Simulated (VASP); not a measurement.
# Si3Ge (R3m) in VASP: single point with r2SCAN

Aim: the single point of Si3Ge with r2SCAN.

Program: VASP 6.6.1. These are calculated values, not measurements. Logs are shortened: lines on timing, memory, paths and dates and some standing lists are left out, and cuts for length are marked.

**1. The cell of the first run**

The structure is trigonal, space group R3m (No. 160). The conventional cell has a = 3.885 Å, b = 3.885 Å, c = 19.023 Å, α = 90.00°, β = 90.00°, γ = 120.00°. Within 3.1 Å of Si (site symmetry 3m) lie 3 Si at 2.37 Å and 1 Ge at 2.40 Å. Si (site symmetry 3m) has 1 Si at 2.35 Å and 3 Ge at 2.39 Å within 3.1 Å. Within 3.1 Å of Si (site symmetry 3m) lie 4 Si at 2.35 to 2.37 Å. Ge (site symmetry 3m) has 4 Si at 2.39 to 2.40 Å within 3.2 Å.

**2. Single point, r2SCAN**

The input, POSCAR:

```
Si3Ge
1.0
    1.9426527489      1.1215910875      6.3409676203
   -1.9426527489      1.1215910875      6.3409676203
    0.0000000000     -2.2431821750      6.3409676203
Si Ge
3 1
Direct
    1.0013363433      0.0013363433      0.0013363433
    0.4987055952      0.4987055952      0.4987055952
    0.3750071689      0.3750071689      0.3750071689
    0.8749508926      0.8749508926      0.8749508926
```

The input, INCAR.step1:

```
SYSTEM = Si3Ge
  PREC = Accurate
  ENCUT = 520
  ISMEAR = 0
  SIGMA = 0.01
  LREAL = .FALSE.
  LASPH = .TRUE.
  NELM = 60
  NBANDS = 21
  GGA = PE
  ALGO = Normal
  EDIFF = 1E-4
  LWAVE = .TRUE.
  LCHARG = .FALSE.
```

The input, INCAR.step2:

```
SYSTEM = Si3Ge
  PREC = Accurate
  ENCUT = 520
  EDIFF = 1E-6
  ISMEAR = 0
  SIGMA = 0.01
  LREAL = .FALSE.
  LASPH = .TRUE.
  NELM = 60
  ALGO = Normal
  ISIF = 2
  LWAVE = .FALSE.
  LCHARG = .TRUE.
  METAGGA = R2SCAN
  LMIXTAU = .TRUE.
  LELF = .TRUE.
  LVHAR = .TRUE.
  NBANDS = 21
  ISTART = 1
```

The input, KPOINTS:

```
Automatic mesh
0
G
  8 8 8
  0 0 0
```

Potentials or basis: VASP PAW PBE potentials, release 64 (Si, Ge_d).

Started as:

```sh
cat potpaw_PBE.64/Si/POTCAR potpaw_PBE.64/Ge_d/POTCAR > POTCAR
cp INCAR.step1 INCAR
mpirun -np 1 vasp_std > vasp.out
cp INCAR.step2 INCAR
mpirun -np 1 vasp_std > vasp.out
```

OUTCAR:

```text
SYSTEM = Si3Ge
   PREC = Accurate
   ENCUT = 520
   EDIFF = 1E-6
   ISMEAR = 0
   LREAL = .FALSE.
   LASPH = .TRUE.
   NELM = 60
   ISIF = 2
   METAGGA = R2SCAN
   ISTART = 1

 ion  position               nearest neighbor table
   1  0.001  0.001  0.001-   3 2.37   3 2.37   3 2.37   4 2.40
   2  0.499  0.499  0.499-   3 2.35   4 2.39   4 2.39   4 2.39
   3  0.375  0.375  0.375-   2 2.35   1 2.37   1 2.37   1 2.37
   4  0.875  0.875  0.875-   2 2.39   2 2.39   2 2.39   1 2.40

  LATTYP: Found a trigonal (rhomboedric) cell.
 ALAT       =     6.7260491101
 COS(alpha) =     0.8331599614

  Lattice vectors:

 A1 = (   1.9426527489,   1.1215910875,   6.3409676203)
 A2 = (  -1.9426527489,   1.1215910875,   6.3409676203)
 A3 = (   0.0000000000,  -2.2431821750,   6.3409676203)

Analysis of symmetry for initial positions (statically):
=====================================================================
 Subroutine PRICEL returns:
 Original cell was already a primitive cell.

 Routine SETGRP: Setting up the symmetry group for a
 trigonal (rhombohedral) supercell.

 Subroutine GETGRP returns: Found  6 space group operations
 (whereof  6 operations were pure point group operations)
 out of a pool of 12 trial point group operations.

The static configuration has the point symmetry C_3v.

Analysis of symmetry for dynamics (positions and initial velocities):
=====================================================================
 Subroutine PRICEL returns:
 Original cell was already a primitive cell.

 Routine SETGRP: Setting up the symmetry group for a
 trigonal (rhombohedral) supercell.

 Subroutine GETGRP returns: Found  6 space group operations
 (whereof  6 operations were pure point group operations)
 out of a pool of 12 trial point group operations.

The dynamic configuration has the point symmetry C_3v.

 Subroutine INISYM returns: Found  6 space group operations
 (whereof  6 operations are pure point group operations),
 and found     1 'primitive' translations

----------------------------------------------------------------------------------------

                                     Primitive cell

  volume of cell :      82.8966

  direct lattice vectors                    reciprocal lattice vectors
     1.942652749  1.121591087  6.340967620     0.257380018  0.148598423  0.052568213
    -1.942652749  1.121591087  6.340967620    -0.257380018  0.148598423  0.052568213
[... 89 lines left out ...]
   EDIFF  = 0.1E-05   stopping-criterion for ELM
   LREAL  =      F    real-space projection
   EDIFFG = 0.1E-04   stopping-criterion for IOM
   NSW    =      0    number of steps for IOM
   IBRION =     -1    ionic relax: 0-MD 1-quasi-New 2-CG
   NFREE  =      0    steps in history (QN), initial steepest desc. (CG)
   ISIF   =      2    stress and relaxation
   ISYM   =      2    0-nonsym 1-usesym 2-fastsym
   POTIM  = 0.5000    time-step for ionic-motion
   TEBEG  =    0.0;   TEEND  =   0.0 temperature during run
   PSTRESS=    0.0 pullay stress
   NELECT =      26.0000    total number of electrons
   NUPDOWN=      -1.0000    fix difference up-down
   EMIN   =  10.00;   EMAX   =-10.00  energy-range for DOS
   EFERMI =   0.00;   METHOD = LEGACY
   ISMEAR =     0;   SIGMA  =   0.01  broadening in eV -4-tet -1-fermi 0-gaus
   EFERMI_NEDOS =   21; number of points for ismear=-14 and -15
   IALGO  =     38    algorithm
   IMIX   =      4    mixing-type and parameters
     AMIX     =   0.40;   BMIX     =  1.00
     AMIX_MAG =   1.60;   BMIX_MAG =  1.00
  volume/ion in A,a.u.               =      20.72       139.85
  Fermi-wavevector in a.u.,A,eV,Ry     =   1.112296  2.101935 16.833166  1.237203
  Thomas-Fermi vector in A             =   2.248869
   LORBIT       =      0    0 simple, 1 ext, 2 COOP (PROOUT), +10 PAW based schemes
   METAGGA = R2SCAN    functional components
   LHFCALC =     F    Hartree Fock is set to
   AEXX    =    0.0000 exact exchange contribution
   IVDW    =     0    specifies the selected vdW correction
   LEPSILON=     F    determine dielectric tensor
   LRPA    =     F    only Hartree local field effects (RPA)
 non-spin polarized calculation
 Gauss-broadening in eV      SIGMA  =   0.01
  energy-cutoff  :      520.00
  volume of cell :       82.90
 maximum number of plane-waves:      2253
   NGX = 25   NGY = 25   NGZ = 25

 number of electron      26.0000007 magnetization

 Free energy of the ion-electron system (eV)
  ---------------------------------------------------
  ext. energy  EPLUGINS =         0.00000000
  ---------------------------------------------------
  free energy    TOTEN  =       -40.15575656 eV

  energy without entropy =      -40.15575656  energy(sigma->0) =      -40.15575656

 E-fermi :   5.6028     XC(G=0): -10.1123

 val. band max:        5.4805919315   @ k =   0.0000   0.0000   0.0000
 cond. band min:       6.2528092990   @ k =  -0.3750  -0.3750   0.2500
 fundamental gap:      0.7722173675
 Fermi energy:         5.6028345192

 k-point     1 :       0.0000    0.0000    0.0000
  band No.  band energies     occupation
      1     -19.3971      2.00000
      2     -19.3931      2.00000
      3     -19.3931      2.00000
      4     -19.3611      2.00000
      5     -19.3611      2.00000
      6      -7.2780      2.00000
[... 565 lines left out ...]
     20      11.3260      0.00000
     21      12.6150      0.00000

 [... further k-points ...]

------------------------ aborting loop because EDIFF is reached ----------------------------------------

  FORCE on cell =-STRESS in cart. coord.  units (eV):
  Direction    XX          YY          ZZ          XY          YZ          ZX
  --------------------------------------------------------------------------------------
  -------------------------------------------------------------------------------------
  Total       -0.0717463     -0.0717463     -0.0728187      0.0000000      0.0000000      0.0000000
  in kB       -1.3866710     -1.3866710     -1.4073982      0.0000000      0.0000000      0.0000000
  external PRESSURE =      -1.3935801 kB  Pullay stress =       0.0000000 kB

 VOLUME and BASIS-vectors are now :
 -----------------------------------------------------------------------------
  energy-cutoff  :      520.00
  volume of cell :       82.90
      direct lattice vectors                 reciprocal lattice vectors
     1.942652749  1.121591087  6.340967620     0.257380018  0.148598423  0.052568213
    -1.942652749  1.121591087  6.340967620    -0.257380018  0.148598423  0.052568213
     0.000000000 -2.243182175  6.340967620     0.000000000 -0.297196846  0.052568213

 POSITION                                       TOTAL-FORCE (eV/Angst)
 -----------------------------------------------------------------------------------
      0.00000      0.00000      0.02542         0.000000      0.000000      0.016365
      0.00000      0.00000      9.48683         0.000000     -0.000000     -0.018850
      0.00000      0.00000      7.13372         0.000000     -0.000000     -0.000607
      0.00000      0.00000     16.64411         0.000000      0.000000      0.003093
 -----------------------------------------------------------------------------------
    total drift:                               -0.000000      0.000000      0.001306

  FREE ENERGIE OF THE ION-ELECTRON SYSTEM (eV)
  ---------------------------------------------------
  free  energy   TOTEN  =       -40.1557565643 eV

  energy  without entropy=      -40.1557565643  energy(sigma->0) =      -40.15575656
```

OUTCAR.step1:

```text
SYSTEM = Si3Ge
   PREC = Accurate
   ENCUT = 520
   ISMEAR = 0
   LREAL = .FALSE.
   LASPH = .TRUE.
[... 805 lines left out ...]
      0.00000      0.00000      9.48683         0.000000      0.000000     -0.075972
      0.00000      0.00000      7.13372         0.000000     -0.000000     -0.002902
      0.00000      0.00000     16.64411         0.000000     -0.000000      0.007831
 -----------------------------------------------------------------------------------
    total drift:                               -0.000000      0.000000      0.001552

  FREE ENERGIE OF THE ION-ELECTRON SYSTEM (eV)
  ---------------------------------------------------
  free  energy   TOTEN  =       -20.7180674366 eV

  energy  without entropy=      -20.7180674366  energy(sigma->0) =      -20.71806744
```

OSZICAR.step1:

```text
N       E                     dE             d eps       ncg     rms          rms(c)
DAV:   1     0.159228771293E+03    0.15923E+03   -0.11893E+04  3374   0.200E+03
DAV:   2     0.195666378179E+01   -0.15727E+03   -0.14977E+03  2952   0.551E+02
DAV:   3    -0.201787251604E+02   -0.22135E+02   -0.21871E+02  3315   0.107E+02
DAV:   4    -0.210025232199E+02   -0.82380E+00   -0.82320E+00  3360   0.219E+01
DAV:   5    -0.210223588141E+02   -0.19836E-01   -0.19834E-01  3597   0.380E+00    0.627E+00
DAV:   6    -0.208119819532E+02    0.21038E+00   -0.11020E-01  3213   0.191E+00    0.380E+00
DAV:   7    -0.207150171982E+02    0.96965E-01   -0.20885E-01  3102   0.237E+00    0.243E-01
DAV:   8    -0.207170198644E+02   -0.20027E-02   -0.13835E-02  3327   0.942E-01    0.158E-01
DAV:   9    -0.207180017472E+02   -0.98188E-03   -0.17922E-03  3173   0.197E-01    0.729E-02
DAV:  10    -0.207180674366E+02   -0.65689E-04   -0.74409E-05  2280   0.605E-02
   1 F= -.20718067E+02 E0= -.20718067E+02  d E =-.387668E-29
```

Wall time 13 min (1 thread of Intel Xeon Platinum 8259CL at 2.50GHz (Skylake/Cascade Lake), shared host); peak memory 0.43 GiB.

Results:

```yaml
Free_energy: -40.1558 eV
Pressure: -0.1 GPa
Largest_force: 0.019 eV/Å
Band_gap_on_the_k_mesh: 0.77 eV (least direct gap 1.45 eV)
```

Forces on the atoms (eV/Å):
```
Si   0.000  0.000  0.016
Si   0.000  0.000 -0.019
Si   0.000  0.000 -0.001
Ge   0.000  0.000  0.003
```

Caveat: the PAW data sets were made with another functional, which shifts forces and pressure a little. A k mesh can miss the band edges.
